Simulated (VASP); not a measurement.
# HC18N in VASP: further runs

HC18N is run at these levels: r2SCAN+D3(BJ); tasks: single point.

Everything below comes from runs of VASP 6.6.1. Logs are shortened: lines on timing, memory, paths and dates and some standing lists are left out, and cuts for length are marked.

## 1. The cell of the first run

The cell holds a slab with vacuum, 20 atoms: a = 7.398 Å, b = 7.398 Å, c = 12.000 Å, α = 90.00°, β = 90.00°, γ = 120.00°.

## 2. Single point, r2SCAN+D3(BJ)

The input, POSCAR:

```
HC18N
1.0
    7.3980000000      0.0000000000      0.0000000000
   -3.6990000000      6.4068560000      0.0000000000
    0.0000000000      0.0000000000     12.0000000000
C N H
18 1 1
Direct
   -0.0007596055      0.0070472303      0.0774541307
    0.2193433595      0.1204480519      0.0849940683
    0.0004832684      0.3397034951      0.0780232480
    0.2201166582      0.4493726417      0.0783878470
   -0.0007012481      0.6715829372      0.0774977723
    0.2200195525      0.7787384073      0.0849940625
    0.3261679199      0.0027912002      0.1093791676
    0.5624595234      0.1209383529      0.1093633484
    0.3306907415      0.3369455270      0.0825401064
    0.5579249276      0.4505632996      0.0825364460
    0.3308614393      0.6725503687      0.0822421087
    0.5577570896      0.7859993669      0.0822383323
    0.6686011489      0.0030276460      0.0849770894
    0.8893208117      0.1165919859      0.0774907693
    0.6692732119      0.3454119573      0.0849717064
    0.8893780790      0.4521166690      0.0774450070
    0.6685004510      0.6735655113      0.0783899982
    0.8881334028      0.7835291765      0.0780301602
    0.4443230198      0.0688410383      0.2157976032
    0.4443390485     -0.0579927631      0.2490797280
```

The input, INCAR.step1:

```
SYSTEM = HC18N
PREC = Accurate
ENCUT = 520
ISMEAR = 0
SIGMA = 0.05
LREAL = Auto
LASPH = .True.
NELM = 80
NBANDS = 55
GGA = PE
ALGO = Normal
EDIFF = 1E-4
LWAVE = .True.
LCHARG = .False.
```

The input, INCAR.step2:

```
SYSTEM = HC18N
PREC = Accurate
ENCUT = 520
EDIFF = 1E-7
ISMEAR = 0
SIGMA = 0.05
LREAL = Auto
LASPH = .True.
NELM = 80
ALGO = Normal
ISIF = 2
LWAVE = .False.
LCHARG = .False.
METAGGA = R2SCAN
LMIXTAU = .True.
IVDW = 12
VDW_S6 = 1.0
VDW_S8 = 0.78981345
VDW_A1 = 0.49484001
VDW_A2 = 5.73083694
NBANDS = 55
ISTART = 1
```

The input, KPOINTS:

```
regular mesh
0
Gamma
  2 2 1
  0 0 0
```

Potentials or basis: VASP PAW PBE potentials, release 64 (C, N, H).

On the command line:

```bash
$ cat potpaw_PBE.64/C/POTCAR potpaw_PBE.64/N/POTCAR potpaw_PBE.64/H/POTCAR > POTCAR
$ cp INCAR.step1 INCAR
$ mpirun -np 1 vasp_std > vasp.out
$ cp INCAR.step2 INCAR
$ mpirun -np 1 vasp_std > vasp.out
```

OUTCAR:

```text
SYSTEM = HC18N
   PREC = Accurate
   ENCUT = 520
   EDIFF = 1E-7
   ISMEAR = 0
   LREAL = Auto
   LASPH = .True.
   NELM = 80
   ISIF = 2
   METAGGA = R2SCAN
   IVDW = 12
   ISTART = 1
 IVDW          = 12

 ion  position               nearest neighbor table
   1  0.999  0.007  0.077-  14 1.41   2 1.41  18 1.43
   2  0.219  0.120  0.085-   9 1.39   1 1.41   7 1.47
   3  0.000  0.340  0.078-   4 1.41  14 1.43  16 1.43
   4  0.220  0.449  0.078-   3 1.41   9 1.43  11 1.43
   5  0.999  0.672  0.077-  16 1.41   6 1.42  18 1.43
   6  0.220  0.779  0.085-  11 1.39   5 1.42   7 1.47
   7  0.326  0.003  0.109-   6 1.47   2 1.47  19 1.49   8 1.51
   8  0.562  0.121  0.109-  13 1.47  15 1.47  19 1.49   7 1.51
   9  0.331  0.337  0.083-   2 1.39   4 1.43  10 1.46
  10  0.558  0.451  0.083-  15 1.39  17 1.43   9 1.46
  11  0.331  0.673  0.082-   6 1.39   4 1.43  12 1.45
  12  0.558  0.786  0.082-  13 1.39  17 1.43  11 1.45
  13  0.669  0.003  0.085-  12 1.39  14 1.42   8 1.47
  14  0.889  0.117  0.077-   1 1.41  13 1.42   3 1.43
  15  0.669  0.345  0.085-  10 1.39  16 1.41   8 1.47
  16  0.889  0.452  0.077-   5 1.41  15 1.41   3 1.43
  17  0.669  0.674  0.078-  18 1.41  10 1.43  12 1.43
  18  0.888  0.784  0.078-  17 1.41   5 1.43   1 1.43
  19  0.444  0.069  0.216-  20 1.02   7 1.49   8 1.49
  20  0.444  0.942  0.249-  19 1.02

  LATTYP: Found a hexagonal cell.
 ALAT       =     7.3980000000
 C/A-ratio  =     1.6220600162

  Lattice vectors:

 A1 = (   7.3980000000,   0.0000000000,   0.0000000000)
 A2 = (  -3.6990000000,   6.4068560000,   0.0000000000)
 A3 = (   0.0000000000,   0.0000000000,  12.0000000000)

Analysis of symmetry for initial positions (statically):
=====================================================================
 Subroutine PRICEL returns:
 Original cell was already a primitive cell.

 Routine SETGRP: Setting up the symmetry group for a
 hexagonal supercell.

 Subroutine GETGRP returns: Found  1 space group operations
 (whereof  1 operations were pure point group operations)
 out of a pool of 24 trial point group operations.

The static configuration has the point symmetry C_1 .

Analysis of symmetry for dynamics (positions and initial velocities):
[... 126 lines left out ...]
   EDIFF  = 0.1E-06   stopping-criterion for ELM
   LREAL  =      T    real-space projection
   EDIFFG = 0.1E-05   stopping-criterion for IOM
   NSW    =      0    number of steps for IOM
   IBRION =     -1    ionic relax: 0-MD 1-quasi-New 2-CG
   NFREE  =      0    steps in history (QN), initial steepest desc. (CG)
   ISIF   =      2    stress and relaxation
   ISYM   =      2    0-nonsym 1-usesym 2-fastsym
   POTIM  = 0.5000    time-step for ionic-motion
   TEBEG  =    0.0;   TEEND  =   0.0 temperature during run
   PSTRESS=    0.0 pullay stress
   NELECT =      78.0000    total number of electrons
   NUPDOWN=      -1.0000    fix difference up-down
   EMIN   =  10.00;   EMAX   =-10.00  energy-range for DOS
   EFERMI =   0.00;   METHOD = LEGACY
   ISMEAR =     0;   SIGMA  =   0.05  broadening in eV -4-tet -1-fermi 0-gaus
   EFERMI_NEDOS =   21; number of points for ismear=-14 and -15
   IALGO  =     38    algorithm
   IMIX   =      4    mixing-type and parameters
     AMIX     =   0.40;   BMIX     =  1.00
     AMIX_MAG =   1.60;   BMIX_MAG =  1.00
  volume/ion in A,a.u.               =      28.44       191.91
  Fermi-wavevector in a.u.,A,eV,Ry     =   0.844228  1.595359  9.697146  0.712720
  Thomas-Fermi vector in A             =   1.959222
   LORBIT       =      0    0 simple, 1 ext, 2 COOP (PROOUT), +10 PAW based schemes
   METAGGA = R2SCAN    functional components
   LHFCALC =     F    Hartree Fock is set to
   AEXX    =    0.0000 exact exchange contribution
   IVDW    =    12    specifies the selected vdW correction
   LEPSILON=     F    determine dielectric tensor
   LRPA    =     F    only Hartree local field effects (RPA)
 non-spin polarized calculation
 Gauss-broadening in eV      SIGMA  =   0.05
  energy-cutoff  :      520.00
  volume of cell :      568.78
 maximum number of plane-waves:     15363
 NGX is ok and might be reduce to    56

 number of electron      77.9999999 magnetization

 Free energy of the ion-electron system (eV)
  ---------------------------------------------------
  ext. energy  EPLUGINS =         0.00000000
  ---------------------------------------------------
  free energy    TOTEN  =      -188.47179011 eV

  energy without entropy =     -188.47178669  energy(sigma->0) =     -188.47178840

 E-fermi :  -1.6580     XC(G=0):  -3.8262

 val. band max:       -1.8022710465   @ k =   0.0000   0.0000   0.0000
 cond. band min:      -1.5137771855   @ k =   0.0000   0.0000   0.0000
 fundamental gap:      0.2884938610
 Fermi energy:        -1.6580241474

 k-point     1 :       0.0000    0.0000    0.0000
  band No.  band energies     occupation
      1     -24.0284      2.00000
      2     -21.9018      2.00000
      3     -19.8857      2.00000
      4     -19.8470      2.00000
      5     -19.7959      2.00000
      6     -19.7048      2.00000
[... 205 lines left out ...]
     50       4.4662      0.00000
     51       4.6082      0.00000
 [bands above 51 left out]

------------------------ aborting loop because EDIFF is reached ----------------------------------------

 Edisp (eV)   -0.66900

 E8    (eV) :    -0.1489

  FORCE on cell =-STRESS in cart. coord.  units (eV):
  Direction    XX          YY          ZZ          XY          YZ          ZX
  --------------------------------------------------------------------------------------
  -------------------------------------------------------------------------------------
  Total       1.23881    -0.33547     0.01667     1.36751    -0.04285     0.01003
  in kB       3.48960    -0.94498     0.04695     3.85212    -0.12071     0.02824
  external pressure =        0.86 kB  Pullay stress =        0.00 kB

 VOLUME and BASIS-vectors are now :
 -----------------------------------------------------------------------------
  energy-cutoff  :      520.00
  volume of cell :      568.78
      direct lattice vectors                 reciprocal lattice vectors
     7.398000000  0.000000000  0.000000000     0.135171668  0.078041398  0.000000000
    -3.699000000  6.406856000  0.000000000     0.000000000  0.156082796  0.000000000
     0.000000000  0.000000000 12.000000000     0.000000000  0.000000000  0.083333333

 POSITION                                       TOTAL-FORCE (eV/Angst)
 -----------------------------------------------------------------------------------
      7.36631      0.04515      0.92945         0.011230     -0.012958     -0.005537
      1.17716      0.77169      1.01993         0.017107     -0.021165     -0.007503
     -1.25299      2.17643      0.93628        -0.016858     -0.014165     -0.002246
     -0.03381      2.87907      0.94065         0.005456      0.012389     -0.008484
      4.90863      4.30274      0.92997         0.002961      0.020085     -0.004130
     -1.25285      4.98926      1.01993         0.002582      0.027036     -0.006728
[... 12 lines left out ...]
      3.03246      0.44105      2.58957        -0.022549      0.045128      0.113387
     -0.19726      6.03530      2.98896         0.030687     -0.050389      0.035238
 -----------------------------------------------------------------------------------
    total drift:                               -0.022221     -0.019682     -0.001994

  FREE ENERGIE OF THE ION-ELECTRON SYSTEM (eV)
  ---------------------------------------------------
  free  energy   TOTEN  =      -189.1407868885 eV

  energy  without entropy=     -189.1407834625  energy(sigma->0) =     -189.14078518
```

OSZICAR.step1:

```text
N       E                     dE             d eps       ncg     rms          rms(c)
DAV:   1     0.647695673492E+03    0.64770E+03   -0.31691E+04   448   0.113E+03
DAV:   2    -0.869546435372E+02   -0.73465E+03   -0.70454E+03   657   0.276E+02
DAV:   3    -0.184499638086E+03   -0.97545E+02   -0.96991E+02   552   0.105E+02
[... 11 lines left out ...]
DAV:  15    -0.175138811341E+03   -0.54776E-02   -0.66730E-04   458   0.752E-02    0.160E-02
DAV:  16    -0.175140265488E+03   -0.14541E-02   -0.13517E-04   393   0.371E-02    0.828E-03
DAV:  17    -0.175140820275E+03   -0.55479E-03   -0.67607E-05   350   0.210E-02    0.309E-03
DAV:  18    -0.175140933732E+03   -0.11346E-03   -0.12545E-05   336   0.110E-02    0.189E-03
DAV:  19    -0.175140984639E+03   -0.50908E-04   -0.80701E-06   303   0.723E-03
   1 F= -.17514098E+03 E0= -.17514098E+03  d E =-.118422E-04
```

It took 11 min on 1 thread of AMD EPYC 9R45 (Zen 5), shared host; peak memory 0.68 GiB.

Results:

```
Free energy                : -189.1408 eV
Largest force              : 0.124 eV/Å
Band gap on the k mesh     : 0.29 eV
Dispersion energy per atom : -0.033 eV
```

Forces in eV/Å, atoms in the order of the input:
```
C    0.011 -0.013 -0.006
C    0.017 -0.021 -0.008
C   -0.017 -0.014 -0.002
C    0.005  0.012 -0.008
C    0.003  0.020 -0.004
C    0.003  0.027 -0.007
C   -0.070 -0.045 -0.057
C    0.075  0.039 -0.053
C    0.010  0.028  0.007
C   -0.023  0.000  0.008
C    0.022  0.000  0.006
C   -0.012 -0.015  0.007
C   -0.027  0.010 -0.005
C   -0.006  0.011 -0.002
C    0.008 -0.022 -0.007
C    0.006 -0.019 -0.001
C   -0.018 -0.001 -0.014
C    0.004  0.008 -0.003
N   -0.023  0.045  0.113
H    0.031 -0.050  0.035
```

Levels at points of the mesh, in eV from the valence-band top:
| k point | band 36 | band 37 | band 38 | band 39 | band 40 | band 41 | band 42 | band 43 |
| --- | --- | --- | --- | --- | --- | --- | --- | --- |
| (0.00, 0.00, 0.00) | -3.18 | -2.90 | -0.88 | 0.00 | 0.29 | 1.46 | 3.65 | 3.82 |
| (0.50, 0.00, 0.00) | -2.72 | -2.54 | -2.28 | -0.90 | 0.85 | 2.33 | 2.79 | 3.15 |
| (0.00, 0.50, 0.00) | -2.66 | -2.47 | -2.28 | -1.49 | 1.66 | 2.29 | 2.80 | 2.83 |
| (0.50, 0.50, 0.00) | -2.66 | -2.47 | -2.28 | -1.49 | 1.66 | 2.29 | 2.80 | 2.83 |

Caveat: the k points lie up to 0.49 Å⁻¹ apart; there is no dipole correction, which matters where the two faces differ; the PAW data sets were made with another functional, which shifts forces and pressure a little.

## 3. Single point, r2SCAN+D3(BJ)

The input, POSCAR:

```
HC18N
1.0
    7.3980000000      0.0000000000      0.0000000000
   -3.6990000000      6.4068560000      0.0000000000
    0.0000000000      0.0000000000     12.0000000000
C N H
18 1 1
Direct
   -0.0007595375      0.0070472943      0.0774541667
    0.2193433572      0.1204480013      0.0849940833
    0.0004832403      0.3397034364      0.0780232500
    0.2201167226      0.4493726720      0.0783878333
   -0.0007012455      0.6715829106      0.0774977500
    0.2200195272      0.7787384327      0.0849940833
    0.3261679852      0.0027912286      0.1093791667
    0.5624596095      0.1209384135      0.1093633333
    0.3306907586      0.3369454534      0.0825400833
    0.5579249178      0.4505632716      0.0825364167
    0.3308613954      0.6725503117      0.0822420833
    0.5577570690      0.7859994044      0.0822383333
    0.6686011679      0.0030276941      0.0849770833
    0.8893208595      0.1165919758      0.0774907500
    0.6692731846      0.3454120086      0.0849717500
    0.8893779848      0.4521166076      0.0774450000
    0.6685004987      0.6735654742      0.0783900000
    0.8881333673      0.7835292381      0.0780301667
    0.4443230901      0.0688410977      0.2157975833
    0.4443391366     -0.0579927190      0.2490797500
```

The input, INCAR.step1:

```
PREC = Accurate
ENCUT = 520
ISMEAR = 0
SIGMA = 0.05
LREAL = Auto
LASPH = T
NELM = 80
NBANDS = 55
GGA = PE
ALGO = Normal
EDIFF = 1E-4
LWAVE = T
LCHARG = F
```

The input, INCAR.step2:

```
PREC = Accurate
ENCUT = 520
EDIFF = 1E-7
ISMEAR = 0
SIGMA = 0.05
LREAL = Auto
LASPH = T
NELM = 80
ALGO = Normal
ISIF = 2
LWAVE = F
LCHARG = F
METAGGA = R2SCAN
LMIXTAU = T
IVDW = 12
VDW_S6 = 1.0
VDW_S8 = 0.78981345
VDW_A1 = 0.49484001
VDW_A2 = 5.73083694
NBANDS = 55
ISTART = 1
```

The input, KPOINTS:

```
regular mesh
0
Gamma
  2 2 1
```

Potentials or basis: VASP PAW PBE potentials, release 64 (C, N, H).

On the command line:

```bash
$ cat potpaw_PBE.64/C/POTCAR potpaw_PBE.64/N/POTCAR potpaw_PBE.64/H/POTCAR > POTCAR
$ cp INCAR.step1 INCAR
$ mpirun -np 1 vasp_std > vasp.out
$ cp INCAR.step2 INCAR
$ mpirun -np 1 vasp_std > vasp.out
```

Wall time 10 min (1 thread of AMD EPYC 9R45 (Zen 5), shared host); peak memory 0.68 GiB.

It converged, with:

- Free energy: -189.1408 eV
- Largest force: 0.124 eV/Å
- Band gap on the k mesh: 0.29 eV
- Dispersion energy per atom: -0.033 eV

Forces in eV/Å, atoms in the order of the input:
```
C    0.011 -0.013 -0.006
C    0.017 -0.021 -0.008
C   -0.017 -0.014 -0.002
C    0.005  0.012 -0.008
C    0.003  0.020 -0.004
C    0.003  0.027 -0.007
C   -0.070 -0.045 -0.057
C    0.075  0.039 -0.053
C    0.010  0.028  0.007
C   -0.023  0.000  0.008
C    0.022  0.000  0.006
C   -0.012 -0.015  0.007
C   -0.027  0.010 -0.005
C   -0.006  0.011 -0.002
C    0.008 -0.022 -0.007
C    0.006 -0.019 -0.001
C   -0.018 -0.001 -0.014
C    0.004  0.008 -0.003
N   -0.023  0.045  0.113
H    0.031 -0.050  0.035
```

Levels at points of the mesh, in eV from the valence-band top:
| k point | band 36 | band 37 | band 38 | band 39 | band 40 | band 41 | band 42 | band 43 |
| --- | --- | --- | --- | --- | --- | --- | --- | --- |
| (0.00, 0.00, 0.00) | -3.18 | -2.90 | -0.88 | 0.00 | 0.29 | 1.46 | 3.65 | 3.82 |
| (0.50, 0.00, 0.00) | -2.72 | -2.54 | -2.28 | -0.90 | 0.85 | 2.33 | 2.79 | 3.15 |
| (0.00, 0.50, 0.00) | -2.66 | -2.47 | -2.28 | -1.49 | 1.66 | 2.29 | 2.80 | 2.83 |
| (0.50, 0.50, 0.00) | -2.66 | -2.47 | -2.28 | -1.49 | 1.66 | 2.29 | 2.80 | 2.83 |

Caveat: the k points lie up to 0.49 Å⁻¹ apart; there is no dipole correction, which matters where the two faces differ; the PAW data sets were made with another functional, which shifts forces and pressure a little.
